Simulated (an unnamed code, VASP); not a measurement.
ScAs4: VASP beside the unnamed code

The input INCAR:

```
SYSTEM = ScAs4
  PREC = Accurate
  ENCUT = 500
  EDIFF = 1E-6
  ISMEAR = 0
  SIGMA = 0.1
  LREAL = .False.
  LASPH = .True.
  NELM = 200
  ALGO = Normal
  ISIF = 2
  LWAVE = .False.
  LCHARG = .False.
  ISPIN = 2
  MAGMOM = 1 0 0 0 0
  LORBIT = 11
  LMAXMIX = 4
  GGA = PE
  NBANDS = 28
  GGA_COMPAT = .False.
```

The input KPOINTS:

```
regular mesh
0
Gamma
  6 6 4
  0 0 0
```

The input POSCAR:

```
ScAs4
1.0
    5.5277875492      0.0000000000      0.0000000000
   -2.7638937746      4.7872044444      0.0000000000
    0.0000000000      0.0000000000      5.1952279597
Sc As
1 4
Direct
    0.0000000000      0.0000000000      0.5000000000
    0.5000000000      0.0000000000      0.5000000000
    0.0000000000      0.5000000000      0.5000000000
    0.5000000000      0.5000000000      0.5000000000
    0.0000000000      0.0000000000      0.0000000000
```

Input for the unnamed code:

```yaml
crystal:
  lattice:
    - [5.5277875492, 0.0, 0.0]
    - [-2.7638937746, 4.7872044444, 0.0]
    - [0.0, 0.0, 5.1952279597]
  atoms:
    - { symbol: Sc, position: [0.0, 0.0, 0.5], spin: 1.0 }
    - { symbol: As, position: [0.5, 0.0, 0.5] }
    - { symbol: As, position: [0.0, 0.5, 0.5] }
    - { symbol: As, position: [0.5, 0.5, 0.5] }
    - { symbol: As, position: [0.0, 0.0, 0.0] }
basis:
  ecutwfc: 420
kpoints:
  mp_grid: { grid: [6, 6, 4] }
hamiltonian:
  xc: pbe
scf:
  occupations: { method: gaussian, width: 0.1 }
  lower_state_search: "off"
output:
  forces: true
  stress: true
  eigenvalues: true
  populations: true
magnetization:
  spin_polarized: true
```

Alike in both runs: task single point; functional PBE; k mesh 6 × 6 × 4; occupations gaussian, width 0.1 eV; collinear spin.

|  | VASP | unnamed code |
| --- | --- | --- |
| version | VASP 6.6.1 | unnamed code |
| potentials or method | VASP PAW PBE potentials, release 64 (Sc_sv, As) | scalar-relativistic, plane waves, PAW |
| plane-wave cutoff (eV) | 500 | 420 |
| valence electrons in the cell | 31 | 71 |

The unnamed code gave:

| Item | Value |
| --- | --- |
| gap on the k mesh at the Fermi level (eV) | none |
| pressure (GPa) | 0.0 |
| traceless stress, the component that is largest in VASP (GPa) | -0.05 |
| net moment per atom (μB) | 0.00 |

Problem. What did VASP give for the same quantities?

Solution. gap on the k mesh at the Fermi level (eV): none; pressure (GPa): 0.1; traceless stress, the component that is largest in VASP (GPa): -0.09; net moment per atom (μB): 0.00.

A gap of «none» marks a metal or a gap that the smearing closes. VASP's potentials hold 31 valence electrons a cell and the unnamed code's 71, so a difference there can come from the potentials and not from the codes. The unnamed code's warnings: seeded moment not kept.

Time and hardware:

|  | VASP | unnamed code |
| --- | --- | --- |
| wall time | not given | 76 s |
| run on | 1 core | 1 thread |
| processor | Intel Xeon Platinum 8559C (Emerald Rapids) | Intel Xeon at 2.5 GHz (Skylake/Cascade Lake) |
| launch command | `mpirun -np 1 vasp_std > vasp.out` | `dft run input.yaml --threads 1 --pin off --max-ram 2560MiB --backend cpu --events-out ev --progress --plain --runs-dir out` |

Each run was timed once on a host shared with other jobs, which can slow it. A run may also have computed things that aren't shown. The unnamed code was a development build.
